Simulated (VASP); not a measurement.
# As in VASP: single point with r2SCAN

Aim: the single point of As with r2SCAN.

All numbers are computed with VASP 6.6.1; they aren't measurements. Logs are shortened: lines on timing, memory, paths and dates and some standing lists are left out, and cuts for length are marked.

### Step 1. The cell of the first run

The cell holds a slab with vacuum, 2 atoms: a = 3.575 Å, b = 3.575 Å, c = 26.416 Å, α = 90.00°, β = 90.00°, γ = 120.00°.

### Step 2. Single point, r2SCAN

POSCAR reads:

```
As
1.0
    3.5749013640      0.0000000000      0.0000000000
   -1.7874506820      3.0959553972      0.0000000000
    0.0000000000      0.0000000000     26.4156438000
As
2
Direct
    0.3333333333      0.6666666667      0.3206195636
    0.6666666667      0.3333333333      0.3724478490
```

INCAR.step1 reads:

```
  PREC = Accurate
  ENCUT = 440
  ISMEAR = -1
  SIGMA = 0.02
  LREAL = F
  LASPH = T
  NELM = 120
  LDIPOL = T
  IDIPOL = 3
  DIPOL = 0.5 0.5 0.347
  NBANDS = 22
  GGA = PE
  ALGO = Normal
  EDIFF = 1E-5
  LWAVE = T
  LCHARG = F
  GGA_COMPAT = F
  NELMDL = -8
```

INCAR.step2 reads:

```
  PREC = Accurate
  ENCUT = 440
  EDIFF = 1E-6
  ISMEAR = -1
  SIGMA = 0.02
  LREAL = F
  LASPH = T
  NELM = 120
  ALGO = Normal
  ISIF = 2
  LWAVE = F
  LCHARG = F
  LDIPOL = T
  IDIPOL = 3
  DIPOL = 0.5 0.5 0.347
  METAGGA = R2SCAN
  LMIXTAU = T
  NBANDS = 22
  ISTART = 1
  GGA_COMPAT = F
```

KPOINTS reads:

```
regular mesh
0
Gamma
  12 12 1
```

Potentials or basis: VASP PAW PBE potentials, release 64 (As_d).

Command:

```sh
$ cat potpaw_PBE.64/As_d/POTCAR > POTCAR
$ cp INCAR.step1 INCAR
$ mpirun -np 1 vasp_std > vasp.out
$ cp INCAR.step2 INCAR
$ mpirun -np 1 vasp_std > vasp.out
```

OUTCAR:

```text
PREC = Accurate
   ENCUT = 440
   EDIFF = 1E-6
   ISMEAR = -1
   LREAL = F
   LASPH = T
   NELM = 120
   ISIF = 2
   METAGGA = R2SCAN
   ISTART = 1

 ion  position               nearest neighbor table
   1  0.333  0.667  0.321-   2 2.48   2 2.48   2 2.48
   2  0.667  0.333  0.372-   1 2.48   1 2.48   1 2.48

  LATTYP: Found a hexagonal cell.
 ALAT       =     3.5749013640
 C/A-ratio  =     7.3891951442

  Lattice vectors:

 A1 = (   3.5749013640,   0.0000000000,   0.0000000000)
 A2 = (  -1.7874506820,   3.0959553972,   0.0000000000)
 A3 = (   0.0000000000,   0.0000000000,  26.4156438000)

Analysis of symmetry for initial positions (statically):
=====================================================================
 Subroutine PRICEL returns:
 Original cell was already a primitive cell.

 Routine SETGRP: Setting up the symmetry group for a
 hexagonal supercell.

 Subroutine GETGRP returns: Found 12 space group operations
 (whereof  6 operations were pure point group operations)
 out of a pool of 24 trial point group operations.

The static configuration has the point symmetry C_3v.
 The point group associated with its full space group is D_3d.

Analysis of symmetry for dynamics (positions and initial velocities):
=====================================================================
 Subroutine PRICEL returns:
 Original cell was already a primitive cell.

 Routine SETGRP: Setting up the symmetry group for a
 hexagonal supercell.

 Subroutine GETGRP returns: Found 12 space group operations
 (whereof  6 operations were pure point group operations)
 out of a pool of 24 trial point group operations.

The dynamic configuration has the point symmetry C_3v.
 The point group associated with its full space group is D_3d.

 Subroutine INISYM returns: Found 12 space group operations
 (whereof  6 operations are pure point group operations),
 and found     1 'primitive' translations

----------------------------------------------------------------------------------------

                                     Primitive cell

  volume of cell :     292.3613

  direct lattice vectors                    reciprocal lattice vectors
     3.574901364  0.000000000  0.000000000     0.279727998  0.161501035  0.000000000
    -1.787450682  3.095955397  0.000000000     0.000000000  0.323002069  0.000000000
     0.000000000  0.000000000 26.415643800     0.000000000  0.000000000  0.037856355

  length of vectors
     3.574901364  3.574901364 26.415643800     0.323002069  0.323002069  0.037856355

  position of ions in fractional coordinates (direct lattice)
     0.333333333  0.666666667  0.320619564
     0.666666667  0.333333333  0.372447849

  ion indices of the primitive-cell ions
   primitive index   ion index
                 1           1
                 2           2

----------------------------------------------------------------------------------------

 KPOINTS: regular mesh

Automatic generation of k-mesh.
 Grid dimensions read from file:
 generate k-points for:   12   12    1

 Generating k-lattice:

  Cartesian coordinates                     Fractional coordinates (reciprocal lattice)
     0.023310666  0.013458420  0.000000000     0.083333333  0.000000000  0.000000000
     0.000000000  0.026916839  0.000000000     0.000000000  0.083333333  0.000000000
     0.000000000  0.000000000  0.037856355     0.000000000  0.000000000  1.000000000

  Length of vectors
     0.026916839  0.026916839  0.037856355

  Shift w.r.t. Gamma in fractional coordinates (k-lattice)
     0.000000000  0.000000000  0.000000000

 Subroutine IBZKPT returns following result:
 ===========================================

 Found     19 irreducible k-points:

 Following reciprocal coordinates:
            Coordinates               Weight
  0.000000  0.000000  0.000000      1.000000
  0.083333 -0.000000  0.000000      6.000000
  0.166667 -0.000000  0.000000      6.000000
  0.250000 -0.000000  0.000000      6.000000
  0.333333 -0.000000  0.000000      6.000000
  0.416667 -0.000000  0.000000      6.000000
[... 11 lines left out ...]
  0.333333  0.250000  0.000000     12.000000
  0.333333  0.333333  0.000000      2.000000
   k-points           NKPTS =     19   k-points in BZ     NKDIM =     19   number of bands    NBANDS=     22
   number of dos      NEDOS =    301   number of ions     NIONS =      2
   total plane-waves  NPLWV = 110592
   dimension x,y,z NGX =    24 NGY =   24 NGZ =  192
   dimension x,y,z NGXF=    48 NGYF=   48 NGZF=  384
   ions per type =               2
   NGX,Y,Z   is equivalent  to a cutoff of  11.16, 11.16, 12.08 a.u.
   NGXF,Y,Z  is equivalent  to a cutoff of  22.32, 22.32, 24.17 a.u.
 SYSTEM =  unknown system
   PREC   = accura    normal or accurate (medium, high low for compatibility)
   ISTART =      1    job   : 0-new  1-cont  2-samecut
   ICHARG =      0    charge: 1-file 2-atom 10-const
   ISPIN  =      1    spin polarized calculation?
   LNONCOLLINEAR =      F non collinear calculations
   LSORBIT =      F    spin-orbit coupling
   LASPH  =      T    aspherical Exc in radial PAW
   ENCUT  =  440.0 eV  32.34 Ry    5.69 a.u.   6.11  6.11 45.18*2*pi/ulx,y,z
   NELM   =    120;   NELMIN=  2; NELMDL=  0     # of ELM steps
   EDIFF  = 0.1E-05   stopping-criterion for ELM
   LREAL  =      F    real-space projection
   EDIFFG = 0.1E-04   stopping-criterion for IOM
   NSW    =      0    number of steps for IOM
   IBRION =     -1    ionic relax: 0-MD 1-quasi-New 2-CG
   NFREE  =      0    steps in history (QN), initial steepest desc. (CG)
   ISIF   =      2    stress and relaxation
   ISYM   =      2    0-nonsym 1-usesym 2-fastsym
   POTIM  = 0.5000    time-step for ionic-motion
   TEBEG  =    0.0;   TEEND  =   0.0 temperature during run
   PSTRESS=    0.0 pullay stress
   NELECT =      30.0000    total number of electrons
   NUPDOWN=      -1.0000    fix difference up-down
   EMIN   =  10.00;   EMAX   =-10.00  energy-range for DOS
   EFERMI =   0.00;   METHOD = LEGACY
   ISMEAR =    -1;   SIGMA  =   0.02  broadening in eV -4-tet -1-fermi 0-gaus
   EFERMI_NEDOS =   21; number of points for ismear=-14 and -15
   IALGO  =     38    algorithm
   IMIX   =      4    mixing-type and parameters
     AMIX     =   0.40;   BMIX     =  1.00
     AMIX_MAG =   1.60;   BMIX_MAG =  1.00
  volume/ion in A,a.u.               =     146.18       986.48
  Fermi-wavevector in a.u.,A,eV,Ry     =   0.766435  1.448352  7.992367  0.587422
  Thomas-Fermi vector in A             =   1.866773
   LORBIT       =      0    0 simple, 1 ext, 2 COOP (PROOUT), +10 PAW based schemes
   METAGGA = R2SCAN    functional components
   LHFCALC =     F    Hartree Fock is set to
   AEXX    =    0.0000 exact exchange contribution
   IVDW    =     0    specifies the selected vdW correction
   LEPSILON=     F    determine dielectric tensor
   LRPA    =     F    only Hartree local field effects (RPA)
 non-spin polarized calculation
  energy-cutoff  :      440.00
  volume of cell :      292.36
 maximum number of plane-waves:      6174
   NGX = 13   NGY = 13   NGZ = 91

 dipolmoment           0.000000      0.000000      0.000000 electrons x Angstroem

 number of electron      30.0000031 magnetization

 dipolmoment           0.000000      0.000000     -0.000000 electrons x Angstroem

 Free energy of the ion-electron system (eV)
  ---------------------------------------------------
  ext. energy  EPLUGINS =         0.00000000
  ---------------------------------------------------
  free energy    TOTEN  =       -29.44994003 eV

  energy without entropy =      -29.44994003  energy(sigma->0) =      -29.44994003

 E-fermi :  -4.0470     XC(G=0):  -2.0801

 val. band max:       -4.5031576606   @ k =   0.0000   0.0000   0.0000
 cond. band min:      -2.5289847484   @ k =   0.3333  -0.0000   0.0000
 fundamental gap:      1.9741729122
 Fermi energy:        -4.0470136185

 k-point     1 :       0.0000    0.0000    0.0000
  band No.  band energies     occupation
      1     -40.3984      2.00000
      2     -40.3984      2.00000
      3     -40.3509      2.00000
      4     -40.3509      2.00000
      5     -40.2921      2.00000
      6     -40.2646      2.00000
[... 14 lines left out ...]
     21       1.5645      0.00000
     22       1.8082      0.00000

 k-point     2 :       0.0833   -0.0000    0.0000
  band No.  band energies     occupation
      1     -40.3982      2.00000
      2     -40.3962      2.00000
      3     -40.3504      2.00000
      4     -40.3491      2.00000
      5     -40.2920      2.00000
      6     -40.2659      2.00000
[... 14 lines left out ...]
     21       1.6718      0.00000
     22       1.9222      0.00000

 k-point     3 :       0.1667   -0.0000    0.0000
  band No.  band energies     occupation
      1     -40.3976      2.00000
      2     -40.3898      2.00000
      3     -40.3485      2.00000
      4     -40.3438      2.00000
      5     -40.2917      2.00000
      6     -40.2695      2.00000
[... 14 lines left out ...]
     21       1.9899      0.00000
     22       2.2513      0.00000

 k-point     4 :       0.2500   -0.0000    0.0000
  band No.  band energies     occupation
      1     -40.3967      2.00000
      2     -40.3806      2.00000
      3     -40.3449      2.00000
      4     -40.3358      2.00000
      5     -40.2912      2.00000
      6     -40.2753      2.00000
[... 14 lines left out ...]
     21       2.5218      0.00000
     22       2.7524      0.00000

 k-point     5 :       0.3333   -0.0000    0.0000
  band No.  band energies     occupation
      1     -40.3956      2.00000
      2     -40.3713      2.00000
      3     -40.3380      2.00000
      4     -40.3261      2.00000
      5     -40.2919      2.00000
      6     -40.2829      2.00000
[... 292 lines left out ...]
 k-point    17 :       0.2500    0.2500    0.0000
  band No.  band energies     occupation
      1     -40.3964      2.00000
      2     -40.3516      2.00000
      3     -40.3350      2.00000
      4     -40.3128      2.00000
      5     -40.3001      2.00000
      6     -40.2896      2.00000
[... 14 lines left out ...]
     21       4.2053      0.00000
     22       4.5706      0.00000

 k-point    18 :       0.3333    0.2500    0.0000
  band No.  band energies     occupation
      1     -40.3964      2.00000
      2     -40.3442      2.00000
      3     -40.3285      2.00000
      4     -40.3116      2.00000
      5     -40.3019      2.00000
      6     -40.2919      2.00000
[... 14 lines left out ...]
     21       4.9787      0.00000
     22       5.2863      0.00000

 k-point    19 :       0.3333    0.3333    0.0000
  band No.  band energies     occupation
      1     -40.3966      2.00000
      2     -40.3333      2.00000
      3     -40.3333      2.00000
      4     -40.3169      2.00000
      5     -40.2922      2.00000
      6     -40.2915      2.00000
[... 14 lines left out ...]
     21       5.2816      0.00000
     22       6.0533      0.00000

------------------------ aborting loop because EDIFF is reached ----------------------------------------

 vacuum level on the upper side and lower side of the slab       (xc-potential included)         0.004        -0.008

  FORCE on cell =-STRESS in cart. coord.  units (eV):
  Direction    XX          YY          ZZ          XY          YZ          ZX
  --------------------------------------------------------------------------------------
  -------------------------------------------------------------------------------------
  Total       -0.0198619     -0.0198619     -0.0041253      0.0000000      0.0000000      0.0000000
  in kB       -0.1088456     -0.1088456     -0.0226073      0.0000000      0.0000000      0.0000000
  external PRESSURE =      -0.0800995 kB  Pullay stress =       0.0000000 kB

 VOLUME and BASIS-vectors are now :
 -----------------------------------------------------------------------------
  energy-cutoff  :      440.00
  volume of cell :      292.36
      direct lattice vectors                 reciprocal lattice vectors
     3.574901364  0.000000000  0.000000000     0.279727998  0.161501035  0.000000000
    -1.787450682  3.095955397  0.000000000     0.000000000  0.323002069  0.000000000
     0.000000000  0.000000000 26.415643800     0.000000000  0.000000000  0.037856355

 POSITION                                       TOTAL-FORCE (eV/Angst)
 -----------------------------------------------------------------------------------
     -0.00000      2.06397      8.46937         0.000000     -0.000000     -0.038347
      1.78745      1.03199      9.83845        -0.000000      0.000000      0.038347
 -----------------------------------------------------------------------------------
    total drift:                               -0.000000      0.000000     -0.000022

  FREE ENERGIE OF THE ION-ELECTRON SYSTEM (eV)
  ---------------------------------------------------
  free  energy   TOTEN  =       -29.4499400330 eV

  energy  without entropy=      -29.4499400330  energy(sigma->0) =      -29.44994003

 vacuum level on the upper side and lower side of the slab         1.207         1.198
```

Run time: 5.2 min. Hardware: 1 thread of Intel Xeon Platinum 8375C at 2.90GHz (Ice Lake), shared host; peak memory 0.39 GiB.

Results:

```yaml
Free_energy: -29.4499 eV
Largest_force: 0.038 eV/Å
Band_gap_on_the_k_mesh: 1.97 eV (least direct gap 2.44 eV)
```

Forces in eV/Å, atoms in the order of the input:
```
As   0.000  0.000 -0.038
As   0.000  0.000  0.038
```

Levels at points of the mesh, in eV from the valence-band top:
```tsv
k point	band 11	band 12	band 13	band 14	band 15	band 16	band 17	band 18	band 19	band 20
(0.00, 0.00, 0.00)	-14.20	-7.29	-0.46	0.00	0.00	2.50	3.83	3.83	5.57	5.71
(0.50, 0.00, 0.00)	-11.55	-9.45	-3.49	-2.02	-1.54	2.32	3.59	5.00	6.97	9.26
```

Caveat: the PAW data sets were made with another functional, which shifts forces and pressure a little.
